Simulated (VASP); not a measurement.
Set up this calculation in VASP 6.6.1, as the native input.

```
Task                   : relaxation of the atoms
Functional             : PBE
Potentials or basis    : VASP PAW PBE potentials, release 64 (V_sv, N)
Cutoff                 : 520 eV
k mesh                 : 19 × 19 × 19
Occupations            : fermi-dirac, width 0.05 eV
Spin                   : collinear spin, ferromagnetic start
Starting moments       : [2.0, 0.0] μB
Dipole correction      : no
Further INCAR settings : ALGO = Normal; EDIFF = 1e-07; IBRION = 2; EDIFFG = -0.02; NSW = 80
```

The structure of VN lies in POSCAR:

```
VN
1.0
    0.0000000000      2.0640000000      2.0640000000
    2.0640000000      0.0000000000      2.0640000000
    2.0640000000      2.0640000000      0.0000000000
V N
1 1
Direct
    0.0000000000      0.0000000000      0.0000000000
    0.5000000000      0.5000000000      0.5000000000
```

The input as run:

INCAR

```
PREC = Accurate
ENCUT = 520
EDIFF = 1E-7
ISMEAR = -1
SIGMA = 0.05
LREAL = False
LASPH = True
NELM = 200
ALGO = Normal
ISIF = 2
LWAVE = False
LCHARG = False
ISPIN = 2
MAGMOM = 2 0
LORBIT = 11
LMAXMIX = 4
GGA = PE
IBRION = 2
NSW = 80
EDIFFG = -0.02
GGA_COMPAT = False
NELMIN = 4
KPAR = 4
```

KPOINTS

```
Automatic mesh
0
Gamma
  19 19 19
```

Potentials or basis: VASP PAW PBE potentials, release 64 (V_sv, N).

Launch:

```sh
$ cat potpaw_PBE.64/V_sv/POTCAR potpaw_PBE.64/N/POTCAR > POTCAR
$ mpirun -np 4 vasp_std > vasp.out
```

Results of the run:

| Quantity | Value |
| --- | --- |
| Pressure after relaxing | -1.7 GPa |
| Band gap on the k mesh | zero (filled and empty bands overlap) |
| Net moment | 0.00 μB per cell |
| Valence electrons inside the program's atomic spheres | V 11.65; N 3.76 |

Caveat: the relaxation stopped at its first step, so nothing moved; the moments typed at the start vanished in this run.

Wall time 62 s on 4 MPI ranks on Oxide Virtual Turin-like Processor, with other jobs on the host, peak memory 0.18 GiB a rank.
